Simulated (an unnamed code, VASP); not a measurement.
**MoS2: VASP beside the unnamed code**

```
S Mo
1.0
     3.12007    0.00000    0.00000
    -1.56004    2.70206    0.00000
     0.00000    0.00000   30.04000
S Mo
2 1
Direct
  0.66667 0.33333 0.23326
  0.66667 0.33333 0.33665
  0.33333 0.66667 0.28495
```

Alike in both runs: functional LDA; k mesh 12 × 12 × 1; occupations gaussian, width 0.03 eV; no spin polarisation.

The unnamed code relaxed the structure, and its values are those at the end. VASP's run is a single point on that final structure, the one shown.

|  | VASP | unnamed code |
| --- | --- | --- |
| version | VASP 6.6.1 | unnamed code |
| potentials or method | VASP PAW LDA potentials, release 64 (S, Mo_sv), cutoff 400 eV | scalar-relativistic, plane waves, PAW |
| valence electrons in the cell | 26 | 26 |

```tsv
	VASP	unnamed code	unnamed code less VASP
gap on the k mesh at the Fermi level (eV)	1.87	1.86	-0.007
least direct gap on the mesh (eV)	1.87	1.86	-0.007
rms of the force components (eV/Å)	0.006	0.001	-0.0050
```

LDA's correlation is that of Perdew and Zunger in VASP and of Perdew and Wang (1992) in the unnamed code. The unnamed code's warnings: slab cell height set, structure snapped to symmetry, xc potential rough in thin density.

Time and hardware:

|  | VASP | unnamed code |
| --- | --- | --- |
| wall time | not given | 18 s |
| run on | 1 core | 4 threads |
| processor | Intel Xeon Platinum 8259CL (Skylake/Cascade Lake) | Intel Xeon Platinum 8259CL (Skylake/Cascade Lake) |
| launch command | `mpirun -np 1 vasp_std > vasp.out` | `dft run input.yaml --threads 4 --pin off --max-ram 11264MiB --backend cpu --events-out ev --progress --plain --runs-dir out` |

Each time is that of a single run on a shared host, so it is rough. The unnamed code's time covers its whole relaxation, of 5 steps. The unnamed code was a development build.
